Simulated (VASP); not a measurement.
# GaBPN in VASP: further runs

The runs below take GaBPN through relaxation of the atoms, with PBE+D3(BJ).

Program: VASP 6.6.1. These are calculated values, not measurements. Logs are shortened: lines on timing, memory, paths and dates and some standing lists are left out, and cuts for length are marked.

## 1. The cell of the first run

The cell holds a slab with vacuum, 4 atoms: a = 3.206 Å, b = 3.206 Å, c = 17.500 Å, α = 90.00°, β = 90.00°, γ = 120.00°.

## 2. Relaxation of the atoms, PBE+D3(BJ)

Input file INCAR:

```
SYSTEM = GaBPN
PREC = Accurate
ENCUT = 520
EDIFF = 1E-7
ISMEAR = 0
SIGMA = 0.05
LREAL = .FALSE.
LASPH = .TRUE.
NELM = 120
ALGO = Normal
ISIF = 2
LWAVE = .FALSE.
LCHARG = .FALSE.
LDIPOL = .TRUE.
IDIPOL = 3
DIPOL = 0.5 0.5 0.371
GGA = PE
IVDW = 12
IBRION = 2
NSW = 40
EDIFFG = -0.003
GGA_COMPAT = .FALSE.
NELMIN = 4
NELMDL = -8
```

Input file KPOINTS:

```
Automatic mesh
0
G
  9 9 1
  0 0 0
```

Input file POSCAR:

```
GaBPN
1.0
    3.2063209334      0.0000000000      0.0000000000
   -1.6031604667      2.7767553810      0.0000000000
    0.0000000000      0.0000000000     17.5000000000
B P Ga N
1 1 1 1
Selective dynamics
Direct
    0.3333333333      0.6666666667      0.2571428571  F F F
    0.6666666667      0.3333333333      0.2571428571  F F T
    0.3333333333      0.6666666667      0.4839142857  F F T
    0.0000000000      1.0000000000      0.4839142857  F F T
```

Potentials or basis: VASP PAW PBE potentials, release 64 (B, P, Ga_d, N).

On the command line:

```
cat potpaw_PBE.64/B/POTCAR potpaw_PBE.64/P/POTCAR potpaw_PBE.64/Ga_d/POTCAR potpaw_PBE.64/N/POTCAR > POTCAR
mpirun -np 1 vasp_std > vasp.out
```

OUTCAR:

```text
SYSTEM = GaBPN
   PREC = Accurate
   ENCUT = 520
   EDIFF = 1E-7
   ISMEAR = 0
   LREAL = .FALSE.
   LASPH = .TRUE.
   NELM = 120
   ISIF = 2
   GGA = PE
   IVDW = 12
   IBRION = 2
   NSW = 40
   EDIFFG = -0.003
   NELMIN = 4
   NELMDL = -8
 IVDW          = 12

 ion  position               nearest neighbor table
   1  0.333  0.667  0.257-   2 1.85   2 1.85   2 1.85
   2  0.667  0.333  0.257-   1 1.85   1 1.85   1 1.85
   3  0.333  0.667  0.484-   4 1.85   4 1.85   4 1.85
   4  0.000  0.000  0.484-   3 1.85   3 1.85   3 1.85

  LATTYP: Found a hexagonal cell.
 ALAT       =     3.2063209334
 C/A-ratio  =     5.4579689194

  Lattice vectors:

 A1 = (   3.2063209334,   0.0000000000,   0.0000000000)
 A2 = (  -1.6031604667,   2.7767553810,   0.0000000000)
 A3 = (   0.0000000000,   0.0000000000,  17.5000000000)

Analysis of symmetry for initial positions (statically):
=====================================================================
 Subroutine PRICEL returns:
 Original cell was already a primitive cell.

 Routine SETGRP: Setting up the symmetry group for a
 hexagonal supercell.

 Subroutine GETGRP returns: Found  6 space group operations
 (whereof  6 operations were pure point group operations)
 out of a pool of 24 trial point group operations.

The static configuration has the point symmetry C_3v.

Analysis of symmetry for dynamics (positions and initial velocities):
=====================================================================
 Subroutine PRICEL returns:
 Original cell was already a primitive cell.

 Routine SETGRP: Setting up the symmetry group for a
 hexagonal supercell.

 Subroutine GETGRP returns: Found  6 space group operations
 (whereof  6 operations were pure point group operations)
 out of a pool of 24 trial point group operations.

The dynamic configuration has the point symmetry C_3v.

Analysis of constrained symmetry for selective dynamics:
=====================================================================
 Subroutine PRICEL returns:
 Original cell was already a primitive cell.

 Routine SETGRP: Setting up the symmetry group for a
 hexagonal supercell.

 Subroutine GETGRP returns: Found  6 space group operations
 (whereof  6 operations were pure point group operations)
 out of a pool of 24 trial point group operations.

The constrained configuration has the point symmetry C_3v.

 Subroutine INISYM returns: Found  6 space group operations
 (whereof  6 operations are pure point group operations),
 and found     1 'primitive' translations

----------------------------------------------------------------------------------------

                                     Primitive cell

  volume of cell :     155.8055

  direct lattice vectors                    reciprocal lattice vectors
     3.206320933  0.000000000  0.000000000     0.311883938  0.180066276  0.000000000
    -1.603160467  2.776755381  0.000000000     0.000000000  0.360132551  0.000000000
     0.000000000  0.000000000 17.500000000     0.000000000  0.000000000  0.057142857

  length of vectors
     3.206320933  3.206320933 17.500000000     0.360132551  0.360132551  0.057142857

  position of ions in fractional coordinates (direct lattice)
     0.333333333  0.666666667  0.257142857
     0.666666667  0.333333333  0.257142857
     0.333333333  0.666666667  0.483914286
     0.000000000  0.000000000  0.483914286

  ion indices of the primitive-cell ions
   primitive index   ion index
                 1           1
                 2           2
                 3           3
                 4           4

----------------------------------------------------------------------------------------

 KPOINTS: Automatic mesh

Automatic generation of k-mesh.
[... 25 lines left out ...]
  0.222222  0.000000  0.000000      6.000000
  0.333333  0.000000  0.000000      6.000000
  0.444444  0.000000  0.000000      6.000000
  0.111111  0.111111  0.000000      6.000000
  0.222222  0.111111  0.000000     12.000000
  0.333333  0.111111  0.000000     12.000000
  0.444444  0.111111  0.000000      6.000000
  0.222222  0.222222  0.000000      6.000000
  0.333333  0.222222  0.000000     12.000000
  0.333333  0.333333  0.000000      2.000000
   k-points           NKPTS =     12   k-points in BZ     NKDIM =     12   number of bands    NBANDS=     17
   number of dos      NEDOS =    301   number of ions     NIONS =      4
   total plane-waves  NPLWV =  80640
   dimension x,y,z NGX =    24 NGY =   24 NGZ =  140
   dimension x,y,z NGXF=    48 NGYF=   48 NGZF=  280
   ions per type =               1   1   1   1
   NGX,Y,Z   is equivalent  to a cutoff of  12.44, 12.44, 13.30 a.u.
   NGXF,Y,Z  is equivalent  to a cutoff of  24.89, 24.89, 26.60 a.u.
 SYSTEM =  GaBPN
   PREC   = accura    normal or accurate (medium, high low for compatibility)
   ISTART =      0    job   : 0-new  1-cont  2-samecut
   ICHARG =      2    charge: 1-file 2-atom 10-const
   ISPIN  =      1    spin polarized calculation?
[... 14 lines left out ...]
   TEBEG  =    0.0;   TEEND  =   0.0 temperature during run
   PSTRESS=    0.0 pullay stress
   NELECT =      26.0000    total number of electrons
   NUPDOWN=      -1.0000    fix difference up-down
   EMIN   =  10.00;   EMAX   =-10.00  energy-range for DOS
   EFERMI =   0.00;   METHOD = LEGACY
   ISMEAR =     0;   SIGMA  =   0.05  broadening in eV -4-tet -1-fermi 0-gaus
   EFERMI_NEDOS =   21; number of points for ismear=-14 and -15
   IALGO  =     38    algorithm
   IMIX   =      4    mixing-type and parameters
     AMIX     =   0.40;   BMIX     =  1.00
     AMIX_MAG =   1.60;   BMIX_MAG =  1.00
  volume/ion in A,a.u.               =      38.95       262.86
  Fermi-wavevector in a.u.,A,eV,Ry     =   0.901305  1.703219 11.052700  0.812351
  Thomas-Fermi vector in A             =   2.024369
   LORBIT       =      0    0 simple, 1 ext, 2 COOP (PROOUT), +10 PAW based schemes
   GGA     = PE    functional components
   LHFCALC =     F    Hartree Fock is set to
   AEXX    =    0.0000 exact exchange contribution
   IVDW    =    12    specifies the selected vdW correction
   LEPSILON=     F    determine dielectric tensor
   LRPA    =     F    only Hartree local field effects (RPA)
 conjugate gradient relaxation of ions
 non-spin polarized calculation
 Gauss-broadening in eV      SIGMA  =   0.05
  energy-cutoff  :      520.00
  volume of cell :      155.81
 maximum number of plane-waves:      4254
 NGX is ok and might be reduce to    24
   NGX = 11   NGY = 11   NGZ = 65

--------------------------------------- Ionic step        1  -------------------------------------------

 number of electron      25.9999987 magnetization

 Free energy of the ion-electron system (eV)
  ---------------------------------------------------
  ext. energy  EPLUGINS =         0.00000000
  ---------------------------------------------------
  free energy    TOTEN  =       -23.63314674 eV

  energy without entropy =      -23.63314674  energy(sigma->0) =      -23.63314674

------------------------ aborting loop because EDIFF is reached ----------------------------------------

 Edisp (eV)   -0.57530

 E8    (eV) :    -0.2261
[... 111 lines left out ...]
  FREE ENERGIE OF THE ION-ELECTRON SYSTEM (eV)
  ---------------------------------------------------
  free  energy   TOTEN  =       -24.2103312705 eV

  energy  without entropy=      -24.2103312705  energy(sigma->0) =      -24.21033127

 dipolmoment           0.000000      0.000000     -0.000272 electrons x Angstroem

[... ionic steps 4 to 26 ...]

--------------------------------------- Ionic step       27  -------------------------------------------

 number of electron      25.9999991 magnetization

------------------------ aborting loop because EDIFF is reached ----------------------------------------

 vacuum level on the upper side and lower side of the slab       (xc-potential included)        -0.054        -0.150

 Edisp (eV)   -0.63672

 E8    (eV) :    -0.2537

  FORCE on cell =-STRESS in cart. coord.  units (eV):
  Direction    XX          YY          ZZ          XY          YZ          ZX
  --------------------------------------------------------------------------------------
  -------------------------------------------------------------------------------------
  Total      -0.27514    -0.27514    -0.03616     0.00000    -0.00000     0.00000
  in kB      -2.82931    -2.82931    -0.37188     0.00000    -0.00000     0.00000
  external pressure =       -2.01 kB  Pullay stress =        0.00 kB
[... 67 lines left out ...]
--------------------------------------- Ionic step       29  -------------------------------------------

 number of electron      25.9999988 magnetization

 dipolmoment           0.000000      0.000000      0.006292 electrons x Angstroem

 Free energy of the ion-electron system (eV)
  ---------------------------------------------------
  ext. energy  EPLUGINS =         0.00000000
  ---------------------------------------------------
  free energy    TOTEN  =       -23.60731262 eV

  energy without entropy =      -23.60731262  energy(sigma->0) =      -23.60731262

 E-fermi :  -1.6211     XC(G=0):  -4.3631

 val. band max:       -1.9062051823   @ k =   0.3333   0.3333   0.0000
 cond. band min:      -1.1464418852   @ k =   0.3333   0.3333   0.0000
 fundamental gap:      0.7597632971
 Fermi energy:        -1.6211192096

 k-point     1 :       0.0000    0.0000    0.0000
  band No.  band energies     occupation
      1     -17.2466      2.00000
      2     -15.5853      2.00000
      3     -15.3114      2.00000
      4     -15.3114      2.00000
      5     -15.0660      2.00000
      6     -15.0660      2.00000
[... 219 lines left out ...]
      6     -12.8606      2.00000
[... 9 lines left out ...]
     16       4.5596      0.00000
     17       5.2540      0.00000

------------------------ aborting loop because EDIFF is reached ----------------------------------------

 vacuum level on the upper side and lower side of the slab       (xc-potential included)         0.053        -0.070

 Edisp (eV)   -0.63718

 E8    (eV) :    -0.2539

  FORCE on cell =-STRESS in cart. coord.  units (eV):
  Direction    XX          YY          ZZ          XY          YZ          ZX
  --------------------------------------------------------------------------------------
  -------------------------------------------------------------------------------------
  Total      -0.27571    -0.27571    -0.03338     0.00000     0.00000     0.00000
  in kB      -2.83516    -2.83516    -0.34328     0.00000     0.00000     0.00000
  external pressure =       -2.00 kB  Pullay stress =        0.00 kB
[... 19 lines left out ...]
  FREE ENERGIE OF THE ION-ELECTRON SYSTEM (eV)
  ---------------------------------------------------
  free  energy   TOTEN  =       -24.2444940530 eV

  energy  without entropy=      -24.2444940530  energy(sigma->0) =      -24.24449405

 reached required accuracy - stopping structural energy minimisation

 vacuum level on the upper side and lower side of the slab         3.412         3.285
```

Wall time 8.5 min (1 thread of Oxide Virtual Turin-like, shared host); peak memory 0.28 GiB.

What came out:

| Property | Result |
| --- | --- |
| Free energy | -24.2445 eV |
| Energy gained by relaxing | 9.0 meV/atom |
| Ionic steps | 29 |
| Band gap on the k mesh | 0.76 eV |
| Dispersion energy per atom | -0.159 eV |

The path:
| step | energy change (eV) | largest force on free atoms (eV/Å) | pressure (GPa) |
| --- | --- | --- | --- |
| 1 | 0.0000 | 0.0926 | -0.30 |
| 2 | -0.0006 | 0.0779 | -0.30 |
| 3 | -0.0019 | 0.0611 | -0.31 |
| 4 | -0.0018 | 0.1525 | -0.32 |
| 5 | -0.0023 | 0.1045 | -0.31 |
| 6 | -0.0030 | 0.0946 | -0.31 |
| 7 | -0.0047 | 0.0637 | -0.31 |
| 8 | -0.0054 | 0.1173 | -0.32 |
| 9 | -0.0056 | 0.0940 | -0.32 |
| 10 | -0.0066 | 0.0934 | -0.32 |
| 11 | -0.0098 | 0.0925 | -0.32 |
| 12 | -0.0157 | 0.0909 | -0.31 |
| 13 | -0.0259 | 0.0932 | -0.28 |
| 14 | -0.0321 | 0.1352 | -0.17 |
| 15 | -0.0330 | 0.1138 | -0.22 |
| 16 | -0.0334 | 0.1143 | -0.23 |
| 17 | -0.0355 | 0.0462 | -0.22 |
| 18 | -0.0345 | 0.0878 | -0.22 |
| 19 | -0.0358 | 0.0079 | -0.22 |
| 20 | -0.0358 | 0.0094 | -0.21 |
| 21 | -0.0359 | 0.0117 | -0.21 |
| 22 | -0.0359 | 0.0170 | -0.20 |
| 23 | -0.0359 | 0.0147 | -0.21 |
| 24 | -0.0360 | 0.0133 | -0.21 |
| 25 | -0.0360 | 0.0127 | -0.20 |
| 26 | -0.0360 | 0.0179 | -0.20 |
| 27 | -0.0360 | 0.0123 | -0.20 |
| 28 | -0.0360 | 0.0089 | -0.20 |
| 29 | -0.0361 | 0.0015 | -0.20 |

Final structure:
```cif
data_structure
_symmetry_space_group_name_H-M 'P 1'
_symmetry_Int_Tables_number 1
_cell_length_a 3.2063
_cell_length_b 3.2063
_cell_length_c 17.5000
_cell_angle_alpha 90.000
_cell_angle_beta 90.000
_cell_angle_gamma 120.000
_cell_volume 155.81
loop_
_atom_site_label
_atom_site_type_symbol
_atom_site_fract_x
_atom_site_fract_y
_atom_site_fract_z
_atom_site_occupancy
B1 B 0.33333 0.66667 0.25714 1
P1 P 0.66667 0.33333 0.25741 1
Ga1 Ga 0.33333 0.66667 0.45216 1
N1 N 0.00000 0.00000 0.45343 1
```

Levels at points of the mesh, in eV from the valence-band top:
```tsv
k point	band 10	band 11	band 12	band 13	band 14	band 15	band 16	band 17
(0.00, 0.00, 0.00)	-1.60	-1.60	-0.35	-0.35	2.27	4.39	4.73	4.73
```

Caveat: semilocal functionals underestimate gaps, and a narrow one can read as zero.

## 3. Relaxation of the atoms, PBE+D3(BJ) (layers slid over each other)

Input file INCAR:

```
SYSTEM = GaBPN
PREC = Accurate ; ENCUT = 520
EDIFF = 1E-7 ; ISMEAR = 0
SIGMA = 0.05 ; LREAL = .False.
LASPH = .True. ; NELM = 120
ALGO = Normal ; ISIF = 2
LWAVE = .False. ; LCHARG = .False.
LDIPOL = .True. ; IDIPOL = 3
DIPOL = 0.5 0.5 0.360 ; GGA = PE
IVDW = 12 ; IBRION = 2
NSW = 40 ; EDIFFG = -0.003
GGA_COMPAT = .False. ; NELMIN = 4
NELMDL = -8
```

Input file KPOINTS:

```
Automatic mesh
0
Gamma
  9 9 1
  0 0 0
```

Input file POSCAR:

```
GaBPN
1.0
    3.2063209334      0.0000000000      0.0000000000
   -1.6031604667      2.7767553810      0.0000000000
    0.0000000000      0.0000000000     17.5000000000
B P Ga N
1 1 1 1
Selective dynamics
Direct
    0.3333333333      0.6666666667      0.2571428571  F F F
    0.6666666667      0.3333333333      0.2573930267  F F T
    0.6666666667      1.3333333333      0.4618987428  F F T
    0.3333333333      1.6666666667      0.4628567166  F F T
```

Potentials or basis: VASP PAW PBE potentials, release 64 (B, P, Ga_d, N).

On the command line:

```
cat potpaw_PBE.64/B/POTCAR potpaw_PBE.64/P/POTCAR potpaw_PBE.64/Ga_d/POTCAR potpaw_PBE.64/N/POTCAR > POTCAR
mpirun -np 1 vasp_std > vasp.out
```

Wall time 77 s (1 thread of Oxide Virtual Turin-like, shared host); peak memory 0.27 GiB.

The run converged. Its results:

```yaml
Free_energy: -24.2163 eV
Energy_gained_by_relaxing: 0.0 meV/atom
Ionic_steps: 6
Band_gap_on_the_k_mesh: 1.13 eV
Dispersion_energy_per_atom: -0.154 eV
```

Final structure:
```cif
data_structure
_symmetry_space_group_name_H-M 'P 1'
_symmetry_Int_Tables_number 1
_cell_length_a 3.2063
_cell_length_b 3.2063
_cell_length_c 17.5000
_cell_angle_alpha 90.000
_cell_angle_beta 90.000
_cell_angle_gamma 120.000
_cell_volume 155.81
loop_
_atom_site_label
_atom_site_type_symbol
_atom_site_fract_x
_atom_site_fract_y
_atom_site_fract_z
_atom_site_occupancy
B1 B 0.33333 0.66667 0.25714 1
P1 P 0.66667 0.33333 0.25690 1
Ga1 Ga 0.66667 0.33333 0.46184 1
N1 N 0.33333 0.66667 0.46280 1
```

Levels at points of the mesh, in eV from the valence-band top:
```
           k point  band 9  band 10  band 11  band 12  band 13  band 14  band 15  band 16  band 17
(0.00, 0.00, 0.00)   -2.31    -1.54    -1.54    -0.25    -0.25     2.31     4.41     4.79     4.79
```

Caveat: the cell differs from its parent crystal (layers slid over each other).

## 4. Relaxation of the atoms, PBE+D3(BJ) (layers slid over each other)

Input file INCAR:

```
SYSTEM = GaBPN
PREC     = Accurate       ! precision mode
ENCUT    = 520            ! plane-wave cutoff, eV
EDIFF    = 1E-7           ! SCF threshold, eV
ISMEAR   = 0              ! smearing method
SIGMA    = 0.05           ! smearing width, eV
LREAL    = .False.        ! projectors in reciprocal space
LASPH    = .True.         ! aspherical terms in the spheres
NELM     = 120            ! most SCF steps
ALGO     = Normal         ! electronic algorithm
ISIF     = 2              ! what is computed and relaxed
LWAVE    = .False.        ! write WAVECAR
LCHARG   = .False.        ! write CHGCAR
LDIPOL   = .True.       
IDIPOL   = 3            
DIPOL    = 0.5 0.5 0.360
GGA      = PE             ! functional
IVDW     = 12             ! dispersion correction
IBRION   = 2              ! ionic algorithm
NSW      = 40             ! ionic steps
EDIFFG   = -0.003         ! ionic threshold
GGA_COMPAT= .False.      
NELMIN   = 4            
NELMDL   = -8
```

KPOINTS is that of step 3.

Edit POSCAR of step 3 so:

```diff
@@ -11,3 +11,3 @@
     0.6666666667      0.3333333333      0.2573930267  F F T
-    0.6666666667      1.3333333333      0.4618987428  F F T
-    0.3333333333      1.6666666667      0.4628567166  F F T
+    1.0000000000      1.0000000000      0.4618987428  F F T
+    0.6666666667      1.3333333333      0.4628567166  F F T
```

On the command line:

```
cat potpaw_PBE.64/B/POTCAR potpaw_PBE.64/P/POTCAR potpaw_PBE.64/Ga_d/POTCAR potpaw_PBE.64/N/POTCAR > POTCAR
mpirun -np 1 vasp_std > vasp.out
```

It took 6.2 min on 1 thread of Oxide Virtual Turin-like, shared host; peak memory 0.27 GiB.

The run converged. Its results:

```
Free energy                : -24.1959 eV
Energy gained by relaxing  : 1.1 meV/atom
Ionic steps                : 18
Band gap on the k mesh     : 0.65 eV
Dispersion energy per atom : -0.150 eV
```

Step by step:
```
step  energy change (eV)  largest force on free atoms (eV/Å)  pressure (GPa)
   1              0.0000                              0.0470           -0.19
   2             -0.0001                              0.0411           -0.19
   3             -0.0005                              0.0331           -0.19
   4             -0.0008                              0.0634           -0.20
   5             -0.0009                              0.0580           -0.20
   6             -0.0014                              0.0417           -0.20
   7             -0.0018                              0.0517           -0.21
   8             -0.0019                              0.0602           -0.21
   9             -0.0023                              0.0543           -0.22
  10             -0.0032                              0.0359           -0.22
  11             -0.0043                              0.0109           -0.23
  12             -0.0045                              0.0155           -0.23
  13             -0.0045                              0.0173           -0.23
  14             -0.0045                              0.0088           -0.24
  15             -0.0045                              0.0084           -0.24
  16             -0.0045                              0.0097           -0.24
  17             -0.0046                              0.0073           -0.24
  18             -0.0046                              0.0013           -0.24
```

Final structure:
```
CELL_PARAMETERS angstrom
3.20632 0.00000 0.00000
-1.60316 2.77676 0.00000
0.00000 0.00000 17.50000
ATOMIC_POSITIONS crystal
B 0.33333 0.66667 0.25714
P 0.66667 0.33333 0.25749
Ga 0.00000 0.00000 0.47116
N 0.66667 0.33333 0.47178
```

Levels at points of the mesh, in eV from the valence-band top:
```tsv
k point	band 11	band 12	band 13	band 14	band 15	band 16
(0.00, 0.00, 0.00)	-1.86	-0.75	-0.75	1.81	4.03	4.45
```

Caveat: the cell differs from its parent crystal (layers slid over each other); semilocal functionals underestimate gaps, and a narrow one can read as zero.

## 5. Summary

| cell | gap on the mesh (eV) |
| --- | --- |
| atoms relaxed, atomic positions A | 0.76 |
| atoms relaxed, atomic positions B | 1.13 |
| atoms relaxed, atomic positions C | 0.65 |

Alike in all rows: task relaxation of the atoms; level PBE+D3(BJ); potentials or basis VASP PAW PBE potentials, release 64 (B, P, Ga_d, N); no spin polarisation; k mesh 9 × 9 × 1; cutoff (eV) 520; smearing gaussian 0.05 eV.

Caveats: semilocal functionals underestimate gaps, and a narrow one can read as zero (at least some runs).

Absolute energies hang on the potentials; compare differences alone.
